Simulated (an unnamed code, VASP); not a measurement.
## One calculation of Cu, two programs

INCAR

```
SYSTEM = Cu
ALGO = Fast ; EDIFF = 1E-6
EDIFFG = -0.001 ; ENCUT = 600
GGA = PE ; IBRION = 2
ISIF = 3 ; ISMEAR = -1
LASPH = .TRUE. ; LCHARG = .FALSE.
LREAL = .FALSE. ; LWAVE = .FALSE.
NELM = 80 ; NSW = 80
PREC = Accurate ; SIGMA = 0.15
```

File KPOINTS:

```
k-points
0
G
  28 28 28
  0 0 0
```

POSCAR

```
Cu
1.0
   -1.4422942376      1.4422942376      1.4422942376
    1.4422942376     -1.4422942376      1.4422942376
    1.4422942376      1.4422942376     -1.4422942376
Cu
1
Direct
    0.0000000000      0.0000000000      0.0000000000
```

Input for the unnamed code:

```yaml
crystal:
  lattice:
    - [-1.4422942376, 1.4422942376, 1.4422942376]
    - [1.4422942376, -1.4422942376, 1.4422942376]
    - [1.4422942376, 1.4422942376, -1.4422942376]
  atoms:
    - { symbol: Cu, position: [0.0, 0.0, 0.0] }
basis:
  ecutwfc: 420
kpoints:
  mp_grid: { grid: [28, 28, 28] }
hamiltonian:
  xc: pbe
scf:
  occupations: { method: fermi_dirac, width: 0.15 }
output:
  forces: true
  stress: true
  eigenvalues: true
relax:
  adjacent_minimum: "off"
  f_tol: 0.001
  max_steps: 60
  cell: { stress_tol: 0.01 }
```

Alike in both runs: task relaxation of cell and atoms; functional PBE; k mesh 28 × 28 × 28; occupations fermi-dirac, width 0.15 eV; no spin polarisation.

|  | VASP | unnamed code |
| --- | --- | --- |
| version | VASP 6.6.1 | unnamed code |
| potentials or method | VASP PAW PBE potentials, release 64 (Cu) | scalar-relativistic, plane waves, PAW |
| plane-wave cutoff (eV) | 600 | 420 |
| valence electrons in the cell | 11 | 19 |

|  | VASP | unnamed code | unnamed code less VASP |
| --- | --- | --- | --- |
| gap on the k mesh at the Fermi level, each at its own relaxed structure (eV) | none | none | - |
| relaxed volume (Å³/atom) | 12.06 | 12.01 | -0.049 |
| relaxed length of the cell vector where the two differ most in proportion (Å) | 2.502 | 2.499 | -0.0034 |

A gap of «none» marks a metal or a gap that the smearing closes. VASP's potentials hold 11 valence electrons a cell and the unnamed code's 19, so a difference there can come from the potentials and not from the codes.

Cost of the runs:

- unnamed code: 48 s of wall time on 1 thread of an Arm Neoverse N1, started by `dft run input.yaml --threads 1 --pin off --max-ram 2560MiB --backend cpu --events-out ev --progress --plain --runs-dir out`.

Each time is that of a single run on a shared host, so it is rough. The unnamed code's time covers its whole relaxation, of 4 steps. The unnamed code was a development build.
